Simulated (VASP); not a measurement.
Set up this calculation in VASP 6.6.1, as the native input.

```yaml
Task: single point
Functional: PBEsol
Potentials_or_basis: VASP PAW PBE potentials, release 64 (Ir, S)
Cutoff: 500 eV
k_mesh: 9 × 9 × 9
Occupations: fermi-dirac, width 0.05 eV
Spin: no spin polarisation
Dipole_correction: no
Further_INCAR_settings: ALGO = Normal; EDIFF = 1e-06; NBANDS = 14
```

The structure of IrS lies in POSCAR:

```
IrS
1.0
    0.0000000000      2.4051093236      2.4051093236
    2.4051093236      0.0000000000      2.4051093236
    2.4051093236      2.4051093236      0.0000000000
Ir S
1 1
Direct
    0.0000000000      0.0000000000      0.0000000000
    0.5000000000      0.5000000000      0.5000000000
```

The input as run:

INCAR

```
PREC = Accurate
ENCUT = 500
EDIFF = 1E-6
ISMEAR = -1
SIGMA = 0.05
LREAL = F
LASPH = T
NELM = 120
ALGO = Normal
ISIF = 2
LWAVE = F
LCHARG = F
GGA = PS
NBANDS = 14
GGA_COMPAT = F
```

KPOINTS

```
regular mesh
0
Gamma
  9 9 9
```

Potentials or basis: VASP PAW PBE potentials, release 64 (Ir, S).

Command:

```bash
$ cat potpaw_PBE.64/Ir/POTCAR potpaw_PBE.64/S/POTCAR > POTCAR
$ mpirun -np 1 vasp_std > vasp.out
```

It gave:

The pressure is 11.4 GPa. The band gap on the k mesh is zero (an odd number of electrons rules out a gap without spin polarisation).

Caveat: the cell stands under pressure; the PAW data sets were made with another functional, which shifts forces and pressure a little; spin-orbit coupling is left out, which moves the levels of the heavy elements.

It took 9.6 s on 1 thread of AMD EPYC 9R45 96-Core Processor (Zen 5), on a shared host, peak memory 0.13 GiB.
